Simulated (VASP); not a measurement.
# Cr (Im-3m) in VASP: a series of runs

Runs on Cr. Level: r2SCAN. Tasks: single point, relaxation of cell and atoms.

Program: VASP 6.6.1. These are calculated values, not measurements. Logs are shortened: lines on timing, memory, paths and dates and some standing lists are left out, and cuts for length are marked.

## (1) The cell of the first run

It takes space group Im-3m (No. 229, cubic). Conventional cell: a = 2.829 Å, b = 2.829 Å, c = 2.829 Å, α = 90.00°, β = 90.00°, γ = 90.00°. Within 3.2 Å of Cr (site symmetry m-3m) lie 14 Cr at 2.45 to 2.83 Å.

## (2) Single point, r2SCAN

Contents of POSCAR:

```
Cr
1.0
   -1.4146048231      1.4146048231      1.4146048231
    1.4146048231     -1.4146048231      1.4146048231
    1.4146048231      1.4146048231     -1.4146048231
Cr
1
Direct
    0.0000000000      0.0000000000      0.0000000000
```

Contents of INCAR.step1:

```
SYSTEM = Cr
  PREC = Accurate
  ENCUT = 520
  ISMEAR = 0
  SIGMA = 0.1
  LREAL = .False.
  LASPH = .True.
  NELM = 60
  NBANDS = 12
  GGA = PE
  ALGO = Normal
  EDIFF = 1E-4
  LWAVE = .True.
  LCHARG = .False.
```

Contents of INCAR.step2:

```
SYSTEM = Cr
  PREC = Accurate
  ENCUT = 520
  EDIFF = 1E-6
  ISMEAR = 0
  SIGMA = 0.1
  LREAL = .False.
  LASPH = .True.
  NELM = 60
  ALGO = Normal
  ISIF = 2
  LWAVE = .False.
  LCHARG = .True.
  METAGGA = R2SCAN
  LMIXTAU = .True.
  LELF = .True.
  LVHAR = .True.
  NBANDS = 12
  ISTART = 1
```

Contents of KPOINTS:

```
Automatic mesh
0
Gamma
  20 20 20
  0 0 0
```

Potentials or basis: VASP PAW PBE potentials, release 64 (Cr_pv).

The run is started by

```bash
cat potpaw_PBE.64/Cr_pv/POTCAR > POTCAR
cp INCAR.step1 INCAR
mpirun -np 1 vasp_std > vasp.out
cp INCAR.step2 INCAR
mpirun -np 1 vasp_std > vasp.out
```

OUTCAR:

```text
SYSTEM = Cr
   PREC = Accurate
   ENCUT = 520
   EDIFF = 1E-6
   ISMEAR = 0
   LREAL = .False.
   LASPH = .True.
   NELM = 60
   ISIF = 2
   METAGGA = R2SCAN
   ISTART = 1

 ion  position               nearest neighbor table
   1  0.000  0.000  0.000-

  LATTYP: Found a body centered cubic cell.
 ALAT       =     2.8292096462

  Lattice vectors:

 A1 = (  -1.4146048231,   1.4146048231,   1.4146048231)
 A2 = (   1.4146048231,  -1.4146048231,   1.4146048231)
 A3 = (   1.4146048231,   1.4146048231,  -1.4146048231)

Analysis of symmetry for initial positions (statically):
=====================================================================
 Subroutine PRICEL returns:
 Original cell was already a primitive cell.

 Routine SETGRP: Setting up the symmetry group for a
 body centered cubic supercell.

 Subroutine GETGRP returns: Found 48 space group operations
 (whereof 48 operations were pure point group operations)
 out of a pool of 48 trial point group operations.

The static configuration has the point symmetry O_h .

Analysis of symmetry for dynamics (positions and initial velocities):
=====================================================================
 Subroutine PRICEL returns:
 Original cell was already a primitive cell.

 Routine SETGRP: Setting up the symmetry group for a
 body centered cubic supercell.

 Subroutine GETGRP returns: Found 48 space group operations
 (whereof 48 operations were pure point group operations)
 out of a pool of 48 trial point group operations.

The dynamic configuration has the point symmetry O_h .

 Subroutine INISYM returns: Found 48 space group operations
 (whereof 48 operations are pure point group operations),
 and found     1 'primitive' translations

----------------------------------------------------------------------------------------

                                     Primitive cell

  volume of cell :      11.3231

  direct lattice vectors                    reciprocal lattice vectors
    -1.414604823  1.414604823  1.414604823     0.000000000  0.353455602  0.353455602
     1.414604823 -1.414604823  1.414604823     0.353455602  0.000000000  0.353455602
     1.414604823  1.414604823 -1.414604823     0.353455602  0.353455602  0.000000000

  length of vectors
     2.450167426  2.450167426  2.450167426     0.499861707  0.499861707  0.499861707

  position of ions in fractional coordinates (direct lattice)
     0.000000000  0.000000000  0.000000000

  ion indices of the primitive-cell ions
   primitive index   ion index
                 1           1

----------------------------------------------------------------------------------------

 KPOINTS: Automatic mesh

Automatic generation of k-mesh.
 Grid dimensions read from file:
 generate k-points for:   20   20   20

 Generating k-lattice:

  Cartesian coordinates                     Fractional coordinates (reciprocal lattice)
     0.000000000  0.017672780  0.017672780     0.050000000  0.000000000  0.000000000
     0.017672780  0.000000000  0.017672780     0.000000000  0.050000000  0.000000000
     0.017672780  0.017672780  0.000000000     0.000000000  0.000000000  0.050000000

  Length of vectors
     0.024993085  0.024993085  0.024993085

  Shift w.r.t. Gamma in fractional coordinates (k-lattice)
     0.000000000  0.000000000  0.000000000

 Subroutine IBZKPT returns following result:
 ===========================================

 Found    256 irreducible k-points:

 Following reciprocal coordinates:
            Coordinates               Weight
  0.000000  0.000000  0.000000      1.000000
  0.050000  0.000000  0.000000     12.000000
  0.100000  0.000000  0.000000     12.000000
  0.150000  0.000000  0.000000     12.000000
  0.200000  0.000000  0.000000     12.000000
  0.250000  0.000000  0.000000     12.000000
[... 16 lines left out ...]
  0.200000  0.100000 -0.000000     48.000000
  0.250000  0.100000 -0.000000     48.000000
 [... further k-points ...]
   k-points           NKPTS =    256   k-points in BZ     NKDIM =    256   number of bands    NBANDS=     12
   number of dos      NEDOS =    301   number of ions     NIONS =      1
   total plane-waves  NPLWV =   5832
   dimension x,y,z NGX =    18 NGY =   18 NGZ =   18
   dimension x,y,z NGXF=    36 NGYF=   36 NGZF=   36
   ions per type =               1
   NGX,Y,Z   is equivalent  to a cutoff of  12.21, 12.21, 12.21 a.u.
   NGXF,Y,Z  is equivalent  to a cutoff of  24.43, 24.43, 24.43 a.u.
 SYSTEM =  Cr
   PREC   = accura    normal or accurate (medium, high low for compatibility)
   ISTART =      1    job   : 0-new  1-cont  2-samecut
   ICHARG =      0    charge: 1-file 2-atom 10-const
   ISPIN  =      1    spin polarized calculation?
   LNONCOLLINEAR =      F non collinear calculations
   LSORBIT =      F    spin-orbit coupling
   LASPH  =      T    aspherical Exc in radial PAW
   ENCUT  =  520.0 eV  38.22 Ry    6.18 a.u.   4.56  4.56  4.56*2*pi/ulx,y,z
   NELM   =     60;   NELMIN=  2; NELMDL=  0     # of ELM steps
   EDIFF  = 0.1E-05   stopping-criterion for ELM
   LREAL  =      F    real-space projection
   EDIFFG = 0.1E-04   stopping-criterion for IOM
   NSW    =      0    number of steps for IOM
   IBRION =     -1    ionic relax: 0-MD 1-quasi-New 2-CG
   NFREE  =      0    steps in history (QN), initial steepest desc. (CG)
   ISIF   =      2    stress and relaxation
   ISYM   =      2    0-nonsym 1-usesym 2-fastsym
   POTIM  = 0.5000    time-step for ionic-motion
   TEBEG  =    0.0;   TEEND  =   0.0 temperature during run
   PSTRESS=    0.0 pullay stress
   NELECT =      12.0000    total number of electrons
   NUPDOWN=      -1.0000    fix difference up-down
   EMIN   =  10.00;   EMAX   =-10.00  energy-range for DOS
   EFERMI =   0.00;   METHOD = LEGACY
   ISMEAR =     0;   SIGMA  =   0.10  broadening in eV -4-tet -1-fermi 0-gaus
   EFERMI_NEDOS =   21; number of points for ismear=-14 and -15
   IALGO  =     38    algorithm
   IMIX   =      4    mixing-type and parameters
     AMIX     =   0.40;   BMIX     =  1.00
     AMIX_MAG =   1.60;   BMIX_MAG =  1.00
  volume/ion in A,a.u.               =      11.32        76.41
  Fermi-wavevector in a.u.,A,eV,Ry     =   1.669091  3.154125 37.904009  2.785866
  Thomas-Fermi vector in A             =   2.754825
   LORBIT       =      0    0 simple, 1 ext, 2 COOP (PROOUT), +10 PAW based schemes
   METAGGA = R2SCAN    functional components
   LHFCALC =     F    Hartree Fock is set to
   AEXX    =    0.0000 exact exchange contribution
   IVDW    =     0    specifies the selected vdW correction
   LEPSILON=     F    determine dielectric tensor
   LRPA    =     F    only Hartree local field effects (RPA)
 non-spin polarized calculation
 Gauss-broadening in eV      SIGMA  =   0.10
  energy-cutoff  :      520.00
  volume of cell :       11.32
 maximum number of plane-waves:       321
   NGX =  9   NGY =  9   NGZ =  9

 number of electron      12.0000007 magnetization

 Free energy of the ion-electron system (eV)
  ---------------------------------------------------
  ext. energy  EPLUGINS =         0.00000000
  ---------------------------------------------------
  free energy    TOTEN  =       -14.80907411 eV

  energy without entropy =      -14.80598901  energy(sigma->0) =      -14.80753156

 E-fermi :  11.2231     XC(G=0): -15.1177

 val. band max:       11.2164387259   @ k =   0.1500   0.0500   0.0000
 cond. band min:      11.2445307380   @ k =  -0.1500   0.1500   0.1500
 fundamental gap:      0.0280920121
 Fermi energy:        11.2231011230

 k-point     1 :       0.0000    0.0000    0.0000
  band No.  band energies     occupation
      1     -33.1055      2.00000
      2     -33.1055      2.00000
      3     -33.1055      2.00000
      4       2.7103      2.00000
      5      10.2131      2.00000
      6      10.2132      2.00000
      7      10.2132      2.00000
      8      12.6399      0.00000
      9      12.6399      0.00000
     10      14.4183      0.00000
     11      34.4598      0.00000
     12      34.4599      0.00000

 k-point     2 :       0.0500    0.0000    0.0000
  band No.  band energies     occupation
      1     -33.1318      2.00000
      2     -33.1134      2.00000
      3     -33.1057      2.00000
      4       2.8276      2.00000
      5      10.1667      2.00000
      6      10.2053      2.00000
      7      10.2922      2.00000
      8      12.5859      0.00000
      9      12.6427      0.00000
     10      14.4180      0.00000
     11      34.1913      0.00000
     12      34.4322      0.00000

 k-point     3 :       0.1000    0.0000    0.0000
  band No.  band energies     occupation
      1     -33.2075      2.00000
      2     -33.1364      2.00000
      3     -33.1062      2.00000
      4       3.1714      2.00000
      5      10.0338      2.00000
      6      10.1720      2.00000
      7      10.5253      2.00000
      8      12.4511      0.00000
      9      12.6523      0.00000
     10      14.4173      0.00000
     11      33.4228      0.00000
     12      34.2795      0.00000
[... 286 lines left out ...]
 k-point    23 :       0.2000    0.1000   -0.0000
  band No.  band energies     occupation
      1     -33.6575      2.00000
      2     -33.2691      2.00000
      3     -33.1417      2.00000
      4       5.4541      2.00000
      5       9.3282      2.00000
      6       9.6095      2.00000
      7      12.0785      0.00000
      8      12.3163      0.00000
      9      12.8926      0.00000
     10      14.4133      0.00000
     11      28.9279      0.00000
     12      31.1516      0.00000

 k-point    24 :       0.2500    0.1000   -0.0000
  band No.  band energies     occupation
      1     -33.7946      2.00000
      2     -33.3256      2.00000
      3     -33.1444      2.00000
      4       6.1226      2.00000
      5       9.0801      2.00000
      6       9.6338      2.00000
      7      12.1629      0.00000
      8      12.8648      0.00000
      9      13.0926      0.00000
     10      14.4125      0.00000
     11      27.0594      0.00000
     12      30.2800      0.00000

 [... further k-points ...]

------------------------ aborting loop because EDIFF is reached ----------------------------------------

  FORCE on cell =-STRESS in cart. coord.  units (eV):
  Direction    XX          YY          ZZ          XY          YZ          ZX
  --------------------------------------------------------------------------------------
  -------------------------------------------------------------------------------------
  Total        0.0398322      0.0398322      0.0398322      0.0000000      0.0000000      0.0000000
  in kB        5.6361143      5.6361143      5.6361143      0.0000000      0.0000000      0.0000000
  external PRESSURE =       5.6361143 kB  Pullay stress =       0.0000000 kB

 VOLUME and BASIS-vectors are now :
 -----------------------------------------------------------------------------
  energy-cutoff  :      520.00
  volume of cell :       11.32
      direct lattice vectors                 reciprocal lattice vectors
    -1.414604823  1.414604823  1.414604823     0.000000000  0.353455602  0.353455602
     1.414604823 -1.414604823  1.414604823     0.353455602  0.000000000  0.353455602
     1.414604823  1.414604823 -1.414604823     0.353455602  0.353455602  0.000000000

 POSITION                                       TOTAL-FORCE (eV/Angst)
 -----------------------------------------------------------------------------------
      0.00000      0.00000      0.00000        -0.000000      0.000000      0.000000
 -----------------------------------------------------------------------------------
    total drift:                                0.000000      0.000000      0.000000

  FREE ENERGIE OF THE ION-ELECTRON SYSTEM (eV)
  ---------------------------------------------------
  free  energy   TOTEN  =       -14.8090741056 eV

  energy  without entropy=      -14.8059890095  energy(sigma->0) =      -14.80753156
```

It took 38 s on 1 thread of Intel Xeon 6975P-C (Granite Rapids), shared host; peak memory 0.14 GiB.

What came out:

```yaml
Free_energy: -14.8091 eV
Pressure: 0.6 GPa
Band_gap_on_the_k_mesh: zero (band 6 reaches 13.77 eV, above the bottom of band 7 at 10.21 eV)
```

Levels at points of the mesh, in eV from the Fermi level:
| k point | band 2 | band 3 | band 4 | band 5 | band 6 | band 7 | band 8 | band 9 | band 10 | band 11 |
| --- | --- | --- | --- | --- | --- | --- | --- | --- | --- | --- |
| (0.00, 0.00, 0.00) | -44.33 | -44.33 | -8.51 | -1.01 | -1.01 | -1.01 | 1.42 | 1.42 | 3.20 | 23.24 |
| (0.50, 0.00, 0.00) | -44.65 | -44.34 | -4.78 | -2.68 | 0.98 | 1.34 | 1.78 | 2.96 | 3.13 | 10.56 |
| (0.50, 0.50, 0.50) | -45.02 | -45.02 | -4.55 | -4.55 | 2.54 | 2.54 | 2.54 | 3.13 | 11.15 | 11.15 |

Caveat: the PAW data sets were made with another functional, which shifts forces and pressure a little; the run has no spin polarisation. Spin polarisation is off, so any magnetic state and its effect on volume and gap are missing.

## (3) Relaxation of cell and atoms, r2SCAN

This run uses another cell than the first one, of 11.35 Å³/atom, 1.002 times its volume.

Contents of POSCAR:

```
Cr
1.0
   -1.4157396871      1.4157396871      1.4157396871
    1.4157396871     -1.4157396871      1.4157396871
    1.4157396871      1.4157396871     -1.4157396871
Cr
1
Direct
    0.0000000000      0.0000000000      0.0000000000
```

Contents of INCAR.step1:

```
  ALGO = Normal
  EDIFF = 1E-4
  ENCUT = 600
  GGA = PE
  ISMEAR = 0
  LASPH = True
  LCHARG = False
  LREAL = False
  LWAVE = True
  NELM = 80
  PREC = Accurate
  SIGMA = 0.1
```

Contents of INCAR.step2:

```
  ALGO = Normal
  EDIFF = 1E-6
  EDIFFG = -0.005
  ENCUT = 600
  IBRION = 2
  ISIF = 3
  ISMEAR = 0
  ISTART = 1
  LASPH = True
  LCHARG = False
  LMIXTAU = True
  LREAL = False
  LWAVE = False
  METAGGA = R2SCAN
  NELM = 80
  NSW = 100
  PREC = Accurate
  SIGMA = 0.1
```

Contents of KPOINTS:

```
k-points
0
Gamma
  20 20 20
```

Potentials or basis: VASP PAW PBE potentials, release 64 (Cr_pv).

The run is started by

```bash
cat potpaw_PBE.64/Cr_pv/POTCAR > POTCAR
cp INCAR.step1 INCAR
mpirun -np 1 vasp_std > vasp.out
cp INCAR.step2 INCAR
mpirun -np 1 vasp_std > vasp.out
```

Wall time 8.8 min (1 thread of AMD EPYC 7R43 (Zen 3), shared host); peak memory 0.12 GiB.

The run converged. Its results:

| Item | Value |
| --- | --- |
| Free energy | -14.8094 eV |
| Relaxed volume | 11.34 Å³/atom |
| Relaxed cell | a = 2.452 Å, b = 2.452 Å, c = 2.452 Å, α = 109.47°, β = 109.47°, γ = 109.47° |
| Space group after relaxing (to 0.05 Å) | Im-3m (No. 229) |
| Energy gained by relaxing | 0.0 meV/atom |
| Ionic steps | 3 |
| Pressure after relaxing | 0.0 GPa |
| Band gap on the k mesh | zero (band 6 reaches 13.73 eV, above the bottom of band 7 at 10.19 eV) |

Final structure:
```
Cr
1.0
    -1.41545    1.41545    1.41545
     1.41545   -1.41545    1.41545
     1.41545    1.41545   -1.41545
Cr
1
Direct
  0.00000 0.00000 0.00000
```

Levels at points of the mesh, in eV from the Fermi level:
```tsv
k point	band 3	band 4	band 5	band 6	band 7	band 8	band 9	band 10
(0.00, 0.00, 0.00)	-44.33	-8.51	-1.01	-1.01	-1.01	1.41	1.41	3.19
(0.50, 0.00, 0.00)	-44.34	-4.77	-2.68	0.98	1.34	1.78	2.95	3.13
(0.50, 0.50, 0.50)	-45.02	-4.54	-4.54	2.54	2.54	2.54	3.13	11.13
```

Caveat: the PAW data sets were made with another functional, which shifts forces and pressure a little; the run has no spin polarisation. Spin polarisation is off, so any magnetic state and its effect on volume and gap are missing.
